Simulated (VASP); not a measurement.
# Zr3SiO8 (P1) in VASP: single point with PBE

Aim: the single point of Zr3SiO8 with PBE.

Program: VASP 6.6.1. These are calculated values, not measurements. Logs are shortened: lines on timing, memory, paths and dates and some standing lists are left out, and cuts for length are marked.

## 1. The cell of the first run

The typed cell holds 12 atoms: a = 6.080 Å, b = 6.062 Å, c = 8.669 Å, α = 90.17°, β = 89.83°, γ = 90.03°.

## 2. Single point, PBE

The input, INCAR:

```
SYSTEM = Zr3SiO8
PREC = Accurate
ENCUT = 520
EDIFF = 1E-7
ISMEAR = 0
SIGMA = 0.1
LREAL = .FALSE.
LASPH = .TRUE.
NELM = 100
ALGO = Normal
ISIF = 2
LWAVE = .FALSE.
LCHARG = .TRUE.
GGA = PE
LELF = .TRUE.
LVHAR = .TRUE.
NBANDS = 56
```

The input, KPOINTS:

```
regular mesh
0
G
  2 2 2
  0 0 0
```

The input, POSCAR:

```
Zr3SiO8
1.0
    6.0799429755     -0.0016265876      0.0087456153
   -0.0017390041      6.0622939435     -0.0087075377
    0.0126374124     -0.0126624173      8.6692684955
Zr Si O
3 1 8
Direct
    0.5141859736     -0.0131940230      0.2748770848
    0.9884904678      0.5161740222      0.7255501943
    0.4865240891      0.4846483091      1.0002877764
    0.0134419428      0.0153584030      0.4994831008
    0.0125965630      0.7930733298      0.6072559728
    0.5104866274      0.2021909491      0.1079676064
    0.0119852644      0.2410763748      0.6044998344
    0.5132379399      0.7066591876      0.1644059333
    0.2384237771      0.0138813221      0.3942772520
    0.7119174218      0.5152335461      0.8394299807
    0.7909744668      0.0135564979      0.3924590002
    0.2077354662      0.5113420814      0.8895062639
```

Potentials or basis: VASP PAW PBE potentials, release 64 (Zr_sv, Si, O).

Started as:

```
$ cat potpaw_PBE.64/Zr_sv/POTCAR potpaw_PBE.64/Si/POTCAR potpaw_PBE.64/O/POTCAR > POTCAR
$ mpirun -np 1 vasp_std > vasp.out
```

OUTCAR:

```text
SYSTEM = Zr3SiO8
   PREC = Accurate
   ENCUT = 520
   EDIFF = 1E-7
   ISMEAR = 0
   LREAL = .FALSE.
   LASPH = .TRUE.
   NELM = 100
   ISIF = 2
   GGA = PE

 ion  position               nearest neighbor table
   1  0.514  0.987  0.275-   8 1.95   6 1.95   9 1.97  11 1.98   3 3.85   3 3.86
   2  0.988  0.516  0.726-  10 1.95  12 1.95   7 1.97   5 1.97   3 3.86   3 3.87
   3  0.487  0.485  0.000-  12 1.96   6 1.96  10 1.96   8 1.96   1 3.85   1 3.86   2 3.86   2 3.87

   4  0.013  0.015  0.499-   7 1.64   9 1.64   5 1.64  11 1.64
   5  0.013  0.793  0.607-   4 1.64   2 1.97
   6  0.510  0.202  0.108-   1 1.95   3 1.96
   7  0.012  0.241  0.604-   4 1.64   2 1.97
   8  0.513  0.707  0.164-   1 1.95   3 1.96
   9  0.238  0.014  0.394-   4 1.64   1 1.97
  10  0.712  0.515  0.839-   2 1.95   3 1.96
  11  0.791  0.014  0.392-   4 1.64   1 1.98
  12  0.208  0.511  0.890-   2 1.95   3 1.96

  LATTYP: Found a triclinic cell.
 ALAT       =     8.6692869538
 B/A-ratio  =     0.6992847830
 C/A-ratio  =     0.7013205948
 COS(alpha) =     0.0005564540
 COS(beta)  =     0.0028965439
 COS(gamma) =     0.0028973622

  Lattice vectors:

 A1 = (   0.0126374124,  -0.0126624173,   8.6692684955)
 A2 = (   0.0017390041,  -6.0622939435,   0.0087075377)
 A3 = (   6.0799429755,  -0.0016265876,   0.0087456153)

Analysis of symmetry for initial positions (statically):
=====================================================================
 Subroutine PRICEL returns:
 Original cell was already a primitive cell.

 Routine SETGRP: Setting up the symmetry group for a
 triclinic supercell.

 Subroutine GETGRP returns: Found  1 space group operations
 (whereof  1 operations were pure point group operations)
 out of a pool of  2 trial point group operations.

The static configuration has the point symmetry C_1 .

Analysis of symmetry for dynamics (positions and initial velocities):
=====================================================================
 Subroutine PRICEL returns:
 Original cell was already a primitive cell.

 Routine SETGRP: Setting up the symmetry group for a
 triclinic supercell.

 Subroutine GETGRP returns: Found  1 space group operations
 (whereof  1 operations were pure point group operations)
 out of a pool of  2 trial point group operations.

The dynamic configuration has the point symmetry C_1 .

 Subroutine INISYM returns: Found  1 space group operations
 (whereof  1 operations are pure point group operations),
[... 109 lines left out ...]
   PSTRESS=    0.0 pullay stress
   NELECT =      88.0000    total number of electrons
   NUPDOWN=      -1.0000    fix difference up-down
   EMIN   =  10.00;   EMAX   =-10.00  energy-range for DOS
   EFERMI =   0.00;   METHOD = LEGACY
   ISMEAR =     0;   SIGMA  =   0.10  broadening in eV -4-tet -1-fermi 0-gaus
   EFERMI_NEDOS =   21; number of points for ismear=-14 and -15
   IALGO  =     38    algorithm
   IMIX   =      4    mixing-type and parameters
     AMIX     =   0.40;   BMIX     =  1.00
     AMIX_MAG =   1.60;   BMIX_MAG =  1.00
  volume/ion in A,a.u.               =      26.63       179.69
  Fermi-wavevector in a.u.,A,eV,Ry     =   1.065115  2.012776 15.435414  1.134471
  Thomas-Fermi vector in A             =   2.200656
   LORBIT       =      0    0 simple, 1 ext, 2 COOP (PROOUT), +10 PAW based schemes
   GGA     = PE    functional components
   LHFCALC =     F    Hartree Fock is set to
   AEXX    =    0.0000 exact exchange contribution
   IVDW    =     0    specifies the selected vdW correction
   LEPSILON=     F    determine dielectric tensor
   LRPA    =     F    only Hartree local field effects (RPA)
 non-spin polarized calculation
 Gauss-broadening in eV      SIGMA  =   0.10
  energy-cutoff  :      520.00
  volume of cell :      319.53
 maximum number of plane-waves:      8650
 NGX is ok and might be reduce to    48
   NGX = 23   NGY = 23   NGZ = 33

 number of electron      88.0000007 magnetization

 Free energy of the ion-electron system (eV)
  ---------------------------------------------------
  ext. energy  EPLUGINS =         0.00000000
  ---------------------------------------------------
  free energy    TOTEN  =      -107.96678857 eV

  energy without entropy =     -107.96678857  energy(sigma->0) =     -107.96678857

 E-fermi :  -1.3077     XC(G=0):  -6.4326

 val. band max:       -1.8650907320   @ k =   0.0000   0.0000   0.0000
 cond. band min:       2.7256704257   @ k =   0.0000   0.0000   0.0000
 fundamental gap:      4.5907611577
 Fermi energy:        -1.3077453793

 k-point     1 :       0.0000    0.0000    0.0000
  band No.  band energies     occupation
      1     -48.6588      2.00000
      2     -48.6504      2.00000
      3     -48.5384      2.00000
      4     -27.1409      2.00000
      5     -27.1351      2.00000
      6     -27.1149      2.00000
[... 461 lines left out ...]
     55       5.2104      0.00000
     56       5.4434      0.00000

------------------------ aborting loop because EDIFF is reached ----------------------------------------

  FORCE on cell =-STRESS in cart. coord.  units (eV):
  Direction    XX          YY          ZZ          XY          YZ          ZX
  --------------------------------------------------------------------------------------
  -------------------------------------------------------------------------------------
  Total        0.2355682      0.3582883      0.1682048      0.0691655      0.0120504     -0.0248874
  in kB        1.1811637      1.7964952      0.8433966      0.3468032      0.0604220     -0.1247881
  external PRESSURE =       1.2736852 kB  Pullay stress =       0.0000000 kB

 VOLUME and BASIS-vectors are now :
 -----------------------------------------------------------------------------
  energy-cutoff  :      520.00
  volume of cell :      319.53
      direct lattice vectors                 reciprocal lattice vectors
     6.079942975 -0.001626588  0.008745615     0.164475584  0.000046836 -0.000239692
    -0.001739004  6.062293944 -0.008707538     0.000043784  0.164954419  0.000240870
     0.012637412 -0.012662417  8.669268496    -0.000165880  0.000165635  0.115350470

 POSITION                                       TOTAL-FORCE (eV/Angst)
 -----------------------------------------------------------------------------------
      3.12798      5.97799      2.37889        -0.006178      0.012449      0.025148
      6.01824      3.11840      6.29414         0.009563     -0.008047     -0.032805
      2.95720      2.93729      0.00253         0.001485      0.000751      0.005915
      0.08801      0.08676      4.33014         0.003847      0.005091     -0.003035
      0.08288      4.80013      5.25767        -0.000146      0.002142      0.000653
      3.10474      1.22354      0.93870         0.003947     -0.008943     -0.012174
      0.08009      1.45380      5.23858        -0.000223      0.002282     -0.000006
      3.12131      4.28106      1.42361         0.004518     -0.013535      0.008102
      1.45456      0.07877      3.42006         0.002840     -0.001295      0.001373
      4.33813      3.11171      7.27898        -0.014945      0.005297     -0.006835
      4.81402      0.07593      3.40913         0.002871     -0.000566     -0.000572
      1.27337      3.08830      7.70873        -0.007579      0.004374      0.014237
 -----------------------------------------------------------------------------------
    total drift:                               -0.001270     -0.001655     -0.000063

  FREE ENERGIE OF THE ION-ELECTRON SYSTEM (eV)
  ---------------------------------------------------
  free  energy   TOTEN  =      -107.9667885651 eV

  energy  without entropy=     -107.9667885651  energy(sigma->0) =     -107.96678857
```

Run time: 2.5 min. Hardware: 1 thread of Intel Xeon Platinum 8488C (Sapphire Rapids), shared host; peak memory 0.42 GiB.

What came out:

```yaml
Free_energy: -107.9668 eV
Pressure: 0.1 GPa
Largest_force: 0.035 eV/Å
Band_gap_on_the_k_mesh: 4.59 eV
```

Forces on the atoms (eV/Å):
```
Zr  -0.006  0.012  0.025
Zr   0.010 -0.008 -0.033
Zr   0.001  0.001  0.006
Si   0.004  0.005 -0.003
O    0.000  0.002  0.001
O    0.004 -0.009 -0.012
O    0.000  0.002  0.000
O    0.005 -0.014  0.008
O    0.003 -0.001  0.001
O   -0.015  0.005 -0.007
O    0.003 -0.001 -0.001
O   -0.008  0.004  0.014
```

Caveat: the k points lie up to 0.52 Å⁻¹ apart. A k mesh can miss the band edges.
